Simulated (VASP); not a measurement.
# RhN (P1) in VASP: single point with PBE

Aim: the single point of RhN with PBE.

All numbers are computed with VASP 6.6.1; they aren't measurements. Logs are shortened: lines on timing, memory, paths and dates and some standing lists are left out, and cuts for length are marked.

**1. The cell of the first run**

The typed cell holds 2 atoms: a = 3.262 Å, b = 3.269 Å, c = 3.249 Å, α = 59.22°, β = 60.21°, γ = 59.63°.

**2. Single point, PBE (atoms moved at random and the cell strained at random)**

Input file INCAR:

```
  PREC = Accurate
  ENCUT = 520
  EDIFF = 1E-7
  ISMEAR = 0
  SIGMA = 0.05
  LREAL = F
  LASPH = T
  NELM = 80
  ALGO = Normal
  ISIF = 2
  LWAVE = F
  LCHARG = F
  GGA = PE
  NBANDS = 17
```

Input file KPOINTS:

```
regular mesh
0
Gamma
  12 12 12
```

Input file POSCAR:

```
RhN
1.0
    0.0020006490      2.2926936217      2.3200420347
    2.3168547167      0.0152110397      2.3068316440
    2.3163165143      2.2789450285      0.0157492422
Rh N
1 1
Direct
    0.0088741107     -0.0495872974      0.0325853410
    0.2411258893      0.2995872974      0.2174146590
```

Potentials or basis: VASP PAW PBE potentials, release 64 (Rh_pv, N).

Command:

```bash
$ cat potpaw_PBE.64/Rh_pv/POTCAR potpaw_PBE.64/N/POTCAR > POTCAR
$ mpirun -np 1 vasp_std > vasp.out
```

OUTCAR:

```text
PREC = Accurate
   ENCUT = 520
   EDIFF = 1E-7
   ISMEAR = 0
   LREAL = F
   LASPH = T
   NELM = 80
   ISIF = 2
   GGA = PE

 ion  position               nearest neighbor table
   1  0.009  0.950  0.033-   2 1.73   2 2.06   2 2.07   2 2.16
   2  0.241  0.300  0.217-   1 1.73   1 2.06   1 2.07   1 2.16

  LATTYP: Found a triclinic cell.
 ALAT       =     5.6666987013
 B/A-ratio  =     0.5756004994
 C/A-ratio  =     0.8172609403
 COS(alpha) =     0.0012252643
 COS(beta)  =     0.4097836001
 COS(gamma) =     0.8672925861

  Lattice vectors:

 A1 = (  -2.3188553657,  -2.3079046614,  -4.6268736787)
 A2 = (  -0.0020006490,  -2.2926936217,  -2.3200420347)
 A3 = (  -4.6311705820,  -0.0014624465,  -0.0025388515)

Analysis of symmetry for initial positions (statically):
=====================================================================
 Subroutine PRICEL returns:
 Original cell was already a primitive cell.

 Routine SETGRP: Setting up the symmetry group for a
 triclinic supercell.

 Subroutine GETGRP returns: Found  1 space group operations
 (whereof  1 operations were pure point group operations)
 out of a pool of  2 trial point group operations.

The static configuration has the point symmetry C_1 .

Analysis of symmetry for dynamics (positions and initial velocities):
=====================================================================
 Subroutine PRICEL returns:
 Original cell was already a primitive cell.

 Routine SETGRP: Setting up the symmetry group for a
 triclinic supercell.

 Subroutine GETGRP returns: Found  1 space group operations
 (whereof  1 operations were pure point group operations)
 out of a pool of  2 trial point group operations.

The dynamic configuration has the point symmetry C_1 .

 Subroutine INISYM returns: Found  1 space group operations
 (whereof  1 operations are pure point group operations),
 and found     1 'primitive' translations

----------------------------------------------------------------------------------------

                                     Primitive cell

  volume of cell :      24.3245

  direct lattice vectors                    reciprocal lattice vectors
     0.002000649  2.292693622  2.320042035    -0.216115226  0.218169143  0.215615649
     2.316854717  0.015211040  2.306831644     0.215878310 -0.220925892  0.218135482
     2.316316514  2.278945028  0.015749242     0.215978122  0.220788788 -0.218372398

  length of vectors
     3.261754603  3.269483046  3.249486217     0.375224831  0.378146510  0.378260151

  position of ions in fractional coordinates (direct lattice)
     0.008874111  0.950412703  0.032585341
     0.241125889  0.299587297  0.217414659

  ion indices of the primitive-cell ions
   primitive index   ion index
                 1           1
                 2           2

----------------------------------------------------------------------------------------

 KPOINTS: regular mesh

Automatic generation of k-mesh.
 Grid dimensions read from file:
 generate k-points for:   12   12   12

 Generating k-lattice:

  Cartesian coordinates                     Fractional coordinates (reciprocal lattice)
    -0.018009602  0.018180762  0.017967971     0.083333333 -0.000000000 -0.000000000
     0.017989859 -0.018410491  0.018177957    -0.000000000  0.083333333 -0.000000000
     0.017998177  0.018399066 -0.018197700     0.000000000  0.000000000  0.083333333

  Length of vectors
     0.031268736  0.031512209  0.031521679

  Shift w.r.t. Gamma in fractional coordinates (k-lattice)
     0.000000000  0.000000000  0.000000000

 Subroutine IBZKPT returns following result:
 ===========================================

 Found    868 irreducible k-points:

 Following reciprocal coordinates:
            Coordinates               Weight
  0.000000  0.000000  0.000000      1.000000
  0.083333  0.000000 -0.000000      2.000000
  0.166667  0.000000  0.000000      2.000000
  0.250000  0.000000 -0.000000      2.000000
  0.333333 -0.000000 -0.000000      2.000000
  0.416667  0.000000 -0.000000      2.000000
[... 16 lines left out ...]
  0.250000  0.166667 -0.000000      2.000000
  0.333333  0.166667 -0.000000      2.000000
 [... further k-points ...]
   k-points           NKPTS =    868   k-points in BZ     NKDIM =    868   number of bands    NBANDS=     17
   number of dos      NEDOS =    301   number of ions     NIONS =      2
   total plane-waves  NPLWV =  13824
   dimension x,y,z NGX =    24 NGY =   24 NGZ =   24
   dimension x,y,z NGXF=    48 NGYF=   48 NGZF=   48
   ions per type =               1   1
   NGX,Y,Z   is equivalent  to a cutoff of  12.23, 12.20, 12.28 a.u.
   NGXF,Y,Z  is equivalent  to a cutoff of  24.46, 24.41, 24.56 a.u.
 SYSTEM =  unknown system
   PREC   = accura    normal or accurate (medium, high low for compatibility)
   ISTART =      0    job   : 0-new  1-cont  2-samecut
   ICHARG =      2    charge: 1-file 2-atom 10-const
   ISPIN  =      1    spin polarized calculation?
   LNONCOLLINEAR =      F non collinear calculations
   LSORBIT =      F    spin-orbit coupling
   LASPH  =      T    aspherical Exc in radial PAW
   ENCUT  =  520.0 eV  38.22 Ry    6.18 a.u.   6.06  6.08  6.04*2*pi/ulx,y,z
   NELM   =     80;   NELMIN=  2; NELMDL= -5     # of ELM steps
   EDIFF  = 0.1E-06   stopping-criterion for ELM
   LREAL  =      F    real-space projection
   EDIFFG = 0.1E-05   stopping-criterion for IOM
   NSW    =      0    number of steps for IOM
   IBRION =     -1    ionic relax: 0-MD 1-quasi-New 2-CG
   NFREE  =      0    steps in history (QN), initial steepest desc. (CG)
   ISIF   =      2    stress and relaxation
   ISYM   =      2    0-nonsym 1-usesym 2-fastsym
   POTIM  = 0.5000    time-step for ionic-motion
   TEBEG  =    0.0;   TEEND  =   0.0 temperature during run
   PSTRESS=    0.0 pullay stress
   NELECT =      20.0000    total number of electrons
   NUPDOWN=      -1.0000    fix difference up-down
   EMIN   =  10.00;   EMAX   =-10.00  energy-range for DOS
   EFERMI =   0.00;   METHOD = LEGACY
   ISMEAR =     0;   SIGMA  =   0.05  broadening in eV -4-tet -1-fermi 0-gaus
   EFERMI_NEDOS =   21; number of points for ismear=-14 and -15
   IALGO  =     38    algorithm
   IMIX   =      4    mixing-type and parameters
     AMIX     =   0.40;   BMIX     =  1.00
     AMIX_MAG =   1.60;   BMIX_MAG =  1.00
  volume/ion in A,a.u.               =      12.16        82.08
  Fermi-wavevector in a.u.,A,eV,Ry     =   1.533687  2.898247 32.003552  2.352195
  Thomas-Fermi vector in A             =   2.640719
   LORBIT       =      0    0 simple, 1 ext, 2 COOP (PROOUT), +10 PAW based schemes
   GGA     = PE    functional components
   LHFCALC =     F    Hartree Fock is set to
   AEXX    =    0.0000 exact exchange contribution
   IVDW    =     0    specifies the selected vdW correction
   LEPSILON=     F    determine dielectric tensor
   LRPA    =     F    only Hartree local field effects (RPA)
 non-spin polarized calculation
 Gauss-broadening in eV      SIGMA  =   0.05
  energy-cutoff  :      520.00
  volume of cell :       24.32
 maximum number of plane-waves:       670
   NGX = 13   NGY = 13   NGZ = 13

 number of electron      20.0000002 magnetization

 Free energy of the ion-electron system (eV)
  ---------------------------------------------------
  ext. energy  EPLUGINS =         0.00000000
  ---------------------------------------------------
  free energy    TOTEN  =       -14.08076216 eV

  energy without entropy =      -14.07902238  energy(sigma->0) =      -14.07989227

 E-fermi :   8.6969     XC(G=0): -12.2404

 val. band max:        8.6966744758   @ k =   0.5000  -0.0833   0.3333
 cond. band min:       8.6990048972   @ k =  -0.1667   0.1667   0.5000
 fundamental gap:      0.0023304214
 Fermi energy:         8.6968656537

 k-point     1 :       0.0000    0.0000    0.0000
  band No.  band energies     occupation
      1     -39.3205      2.00000
      2     -38.5462      2.00000
      3     -38.4523      2.00000
      4      -8.2422      2.00000
      5       0.8046      2.00000
      6       1.4947      2.00000
[... 9 lines left out ...]
     16      23.6629      0.00000
     17      26.8516      0.00000

 k-point     2 :       0.0833    0.0000   -0.0000
  band No.  band energies     occupation
      1     -39.3232      2.00000
      2     -38.5517      2.00000
      3     -38.4541      2.00000
      4      -8.1788      2.00000
      5       0.8498      2.00000
      6       1.4814      2.00000
[... 9 lines left out ...]
     16      23.7311      0.00000
     17      27.1200      0.00000

 k-point     3 :       0.1667    0.0000    0.0000
  band No.  band energies     occupation
      1     -39.3307      2.00000
      2     -38.5672      2.00000
      3     -38.4588      2.00000
      4      -8.0065      2.00000
      5       0.9524      2.00000
      6       1.5011      2.00000
[... 9 lines left out ...]
     16      23.8820      0.00000
     17      27.0706      0.00000

 k-point     4 :       0.2500    0.0000   -0.0000
  band No.  band energies     occupation
      1     -39.3411      2.00000
      2     -38.5888      2.00000
      3     -38.4644      2.00000
      4      -7.7749      2.00000
      5       1.0714      2.00000
      6       1.6355      2.00000
[... 9 lines left out ...]
     16      24.1833      0.00000
     17      26.5978      0.00000

 k-point     5 :       0.3333   -0.0000   -0.0000
  band No.  band energies     occupation
      1     -39.3517      2.00000
      2     -38.6106      2.00000
      3     -38.4695      2.00000
      4      -7.5503      2.00000
      5       1.2505      2.00000
      6       1.7637      2.00000
[... 9 lines left out ...]
     16      24.5792      0.00000
     17      26.2070      0.00000

 k-point     6 :       0.4167    0.0000   -0.0000
  band No.  band energies     occupation
      1     -39.3596      2.00000
      2     -38.6265      2.00000
      3     -38.4729      2.00000
      4      -7.3920      2.00000
      5       1.4680      2.00000
      6       1.7587      2.00000
[... 9 lines left out ...]
     16      24.7749      0.00000
     17      26.0014      0.00000

 k-point     7 :       0.5000    0.0000   -0.0000
  band No.  band energies     occupation
      1     -39.3625      2.00000
      2     -38.6323      2.00000
      3     -38.4741      2.00000
      4      -7.3357      2.00000
      5       1.5723      2.00000
      6       1.7421      2.00000
[... 9 lines left out ...]
     16      24.7967      0.00000
     17      25.9577      0.00000

 k-point     8 :       0.0000    0.0833   -0.0000
  band No.  band energies     occupation
      1     -39.3298      2.00000
      2     -38.5476      2.00000
      3     -38.4538      2.00000
      4      -8.1588      2.00000
      5       0.7798      2.00000
      6       1.6024      2.00000
[... 9 lines left out ...]
     16      23.5634      0.00000
     17      26.7533      0.00000
[... 203 lines left out ...]
      1     -39.3383      2.00000
      2     -38.5549      2.00000
      3     -38.4554      2.00000
      4      -8.0440      2.00000
      5       0.8091      2.00000
      6       1.6972      2.00000
[... 9 lines left out ...]
     16      23.8931      0.00000
     17      27.3315      0.00000

 k-point    20 :       0.0000    0.1667   -0.0000
  band No.  band energies     occupation
      1     -39.3549      2.00000
      2     -38.5516      2.00000
      3     -38.4581      2.00000
      4      -7.9311      2.00000
      5       0.7642      2.00000
      6       1.9104      2.00000
[... 9 lines left out ...]
     16      23.5120      0.00000
     17      26.6449      0.00000

 k-point    21 :       0.0833    0.1667   -0.0000
  band No.  band energies     occupation
      1     -39.3452      2.00000
      2     -38.5533      2.00000
      3     -38.4604      2.00000
      4      -7.9805      2.00000
      5       0.7976      2.00000
      6       1.6864      2.00000
[... 9 lines left out ...]
     16      23.2132      0.00000
     17      26.4608      0.00000

 k-point    22 :       0.1667    0.1667   -0.0000
  band No.  band energies     occupation
      1     -39.3402      2.00000
      2     -38.5648      2.00000
      3     -38.4659      2.00000
      4      -7.9207      2.00000
      5       0.8856      2.00000
      6       1.4808      2.00000
[... 9 lines left out ...]
     16      22.8830      0.00000
     17      25.1115      0.00000

 k-point    23 :       0.2500    0.1667   -0.0000
  band No.  band energies     occupation
      1     -39.3410      2.00000
      2     -38.5835      2.00000
      3     -38.4725      2.00000
      4      -7.7680      2.00000
      5       0.9281      2.00000
      6       1.4583      2.00000
[... 9 lines left out ...]
     16      23.5017      0.00000
     17      24.6451      0.00000

 k-point    24 :       0.3333    0.1667   -0.0000
  band No.  band energies     occupation
      1     -39.3476      2.00000
      2     -38.6045      2.00000
      3     -38.4781      2.00000
      4      -7.5666      2.00000
      5       0.9655      2.00000
      6       1.6262      2.00000
[... 9 lines left out ...]
     16      23.3074      0.00000
     17      25.7910      0.00000

 [... further k-points ...]
[... 5 lines left out ...]
  --------------------------------------------------------------------------------------
  -------------------------------------------------------------------------------------
  Total        2.4066677      1.9491139      1.9320680     -2.3191436     -1.6780704      2.3341154
  in kB      158.5192867    128.3817266    127.2589683   -152.7543638   -110.5289797    153.7405100
  external PRESSURE =     138.0533272 kB  Pullay stress =       0.0000000 kB

 VOLUME and BASIS-vectors are now :
 -----------------------------------------------------------------------------
  energy-cutoff  :      520.00
  volume of cell :       24.32
      direct lattice vectors                 reciprocal lattice vectors
     0.002000649  2.292693622  2.320042035    -0.216115226  0.218169143  0.215615649
     2.316854717  0.015211040  2.306831644     0.215878310 -0.220925892  0.218135482
     2.316316514  2.278945028  0.015749242     0.215978122  0.220788788 -0.218372398

 POSITION                                       TOTAL-FORCE (eV/Angst)
 -----------------------------------------------------------------------------------
      2.27746      0.10906      2.21354         2.240622     -2.838117      2.849512
      1.19818      1.05286      1.25394        -2.240622      2.838117     -2.849512
 -----------------------------------------------------------------------------------
    total drift:                                0.000168     -0.000073      0.000060

  FREE ENERGIE OF THE ION-ELECTRON SYSTEM (eV)
  ---------------------------------------------------
  free  energy   TOTEN  =       -14.0807621599 eV

  energy  without entropy=      -14.0790223796  energy(sigma->0) =      -14.07989227
```

Run time: 2.5 min. Hardware: 1 thread of AMD EPYC 9R45 (Zen 5), shared host; peak memory 0.39 GiB.

What came out:

```
Free energy            : -14.0808 eV
Pressure               : 13.8 GPa
Largest force          : 4.604 eV/Å
Band gap on the k mesh : zero (bands 10 and 11 overlap by 2.47 eV)
```

Forces on the atoms (eV/Å):
```
Rh   2.241 -2.838  2.850
N   -2.241  2.838 -2.850
```

Caveat: the cell differs from its parent crystal (atoms moved at random and the cell strained at random); the cell stands under pressure; forces of over 1 eV/Å act on the atoms, so gaps and moduli don't describe the material at rest.
